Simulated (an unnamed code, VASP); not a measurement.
ScInC4N4: VASP beside the unnamed code

INCAR

```
SYSTEM = ScInC4N4
PREC = Accurate
ENCUT = 520
EDIFF = 1E-6
ISMEAR = 0
SIGMA = 0.1
LREAL = .FALSE.
LASPH = .TRUE.
NELM = 150
ALGO = Normal
ISIF = 2
LWAVE = .FALSE.
LCHARG = .FALSE.
ISPIN = 2
MAGMOM = 0 0 1 1 1 1 1 1 1 1
LORBIT = 11
LMAXMIX = 4
GGA = PE
NBANDS = 45
```

File KPOINTS:

```
regular mesh
0
G
  4 4 4
  0 0 0
```

Contents of POSCAR:

```
ScInC4N4
1.0
    6.1095205500      0.0000000000      0.0000000000
    0.0000000000      6.1095205500      0.0000000000
    0.0000000000      0.0000000000      6.1095205500
Sc In C N
1 1 4 4
Direct
    0.5000000000      0.5000000000      0.5000000000
    0.0000000000      0.0000000000      0.0000000000
    0.1890946900      0.1890946900      0.1890946900
    0.1890946900      0.8109053100      0.8109053100
    0.8109053100      0.1890946900      0.8109053100
    0.8109053100      0.8109053100      0.1890946900
    0.2996598000      0.2996598000      0.2996598000
    0.2996598000      0.7003402000      0.7003402000
    0.7003402000      0.2996598000      0.7003402000
    0.7003402000      0.7003402000      0.2996598000
```

Input for the unnamed code:

```yaml
crystal:
  lattice:
    - [6.10952055, 0.0, 0.0]
    - [0.0, 6.10952055, 0.0]
    - [0.0, 0.0, 6.10952055]
  atoms:
    - { symbol: Sc, position: [0.5, 0.5, 0.5] }
    - { symbol: In, position: [0.0, 0.0, 0.0] }
    - { symbol: C, position: [0.18909469, 0.18909469, 0.18909469], spin: 1.0 }
    - { symbol: C, position: [0.18909469, 0.81090531, 0.81090531], spin: 1.0 }
    - { symbol: C, position: [0.81090531, 0.18909469, 0.81090531], spin: 1.0 }
    - { symbol: C, position: [0.81090531, 0.81090531, 0.18909469], spin: 1.0 }
    - { symbol: "N", position: [0.2996598, 0.2996598, 0.2996598], spin: 1.0 }
    - { symbol: "N", position: [0.2996598, 0.7003402, 0.7003402], spin: 1.0 }
    - { symbol: "N", position: [0.7003402, 0.2996598, 0.7003402], spin: 1.0 }
    - { symbol: "N", position: [0.7003402, 0.7003402, 0.2996598], spin: 1.0 }
basis:
  ecutwfc: 420
kpoints:
  mp_grid: { grid: [4, 4, 4] }
hamiltonian:
  xc: pbe
scf:
  occupations: { method: gaussian, width: 0.1 }
  lower_state_search: "off"
output:
  forces: true
  stress: true
  eigenvalues: true
  populations: true
magnetization:
  spin_polarized: true
```

Alike in both runs: task single point; functional PBE; k mesh 4 × 4 × 4; occupations gaussian, width 0.1 eV; collinear spin.

```csv
,VASP,unnamed code
version,VASP 6.6.1,unnamed code
potentials or method,"VASP PAW PBE potentials, release 64 (Sc_sv, In_d, C, N)","scalar-relativistic, plane waves, PAW"
plane-wave cutoff (eV),520,420
valence electrons in the cell,60,60
```

|  | VASP | unnamed code | unnamed code less VASP |
| --- | --- | --- | --- |
| gap on the k mesh at the Fermi level (eV) | none | none | - |
| pressure (GPa) | 7.1 | 6.8 | -0.31 |
| rms of the force components (eV/Å) | 0.662 | 0.715 | +0.0532 |
| net moment per atom (μB) | 0.20 | 0.20 | 0.000 |
| size of the moment on the site where the two differ most (μB) | 0.66 | 0.43 | -0.221 |

Site moments also hang on the region over which each program counts them. Atom by atom the forces differ by 0.198 eV/Å (rms over components). A gap of «none» marks a metal or a gap that the smearing closes.

Noted on VASP's run: the standard files for N, O and F lose accuracy on very short bonds.

Cost of the runs:

|  | VASP | unnamed code |
| --- | --- | --- |
| wall time | not given | 14 s |
| run on | 1 core | 1 thread |
| processor | Intel Xeon Platinum 8488C (Sapphire Rapids) | AMD EPYC 9R45 (Zen 5) |
| launch command | `mpirun -np 1 vasp_std > vasp.out` | `dft run input.yaml --threads 1 --pin off --max-ram 2560MiB --backend cpu --events-out ev --progress --plain --runs-dir out` |

Each time is that of a single run on a shared host, so it is rough. A time includes anything else that the run computed. The unnamed code was a development build. These times show the scale of the cost.
